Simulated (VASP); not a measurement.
## Pt: single point with PBE

Pt:

```
Pt
1.0
    -1.58549    1.58549    1.58549
     1.58549   -1.58549    1.58549
     1.58549    1.58549   -1.58549
Pt
1
Direct
  0.00000 0.00000 0.00000
```

This isn't the form of Pt at room conditions, which is fcc.

* Program: VASP 6.6.1
* Task: single point
* Functional: PBE
* Potentials or basis: VASP PAW PBE potentials, release 64 (Pt)
* Cutoff: 500 eV
* k mesh: 8 × 8 × 8
* Occupations: gaussian, width 0.05 eV
* Spin: no spin polarisation
* Dipole correction: no
* Further INCAR settings: ALGO = Normal; EDIFF = 1e-06; NBANDS = 11

The pressure is -0.6 GPa. The band gap on the k mesh is zero (bands 5 and 6 overlap by 1.94 eV).

Levels at points of the mesh, in eV from the Fermi level:
```csv
k point,band 3,band 4,band 5,band 6,band 7,band 8
"(0.00, 0.00, 0.00)",-3.48,-3.48,-1.04,-1.04,17.02,17.02
"(0.50, 0.00, 0.00)",-1.22,-0.72,0.22,0.98,6.16,13.19
"(0.50, 0.50, 0.50)",0.47,0.47,0.47,7.58,7.58,7.58
```

Run time: 3.1 s on 1 thread of Intel Xeon 8481C, with other jobs on the host, peak memory 0.13 GiB.

Caveat: spin-orbit coupling is left out, which moves the levels of the heavy elements.
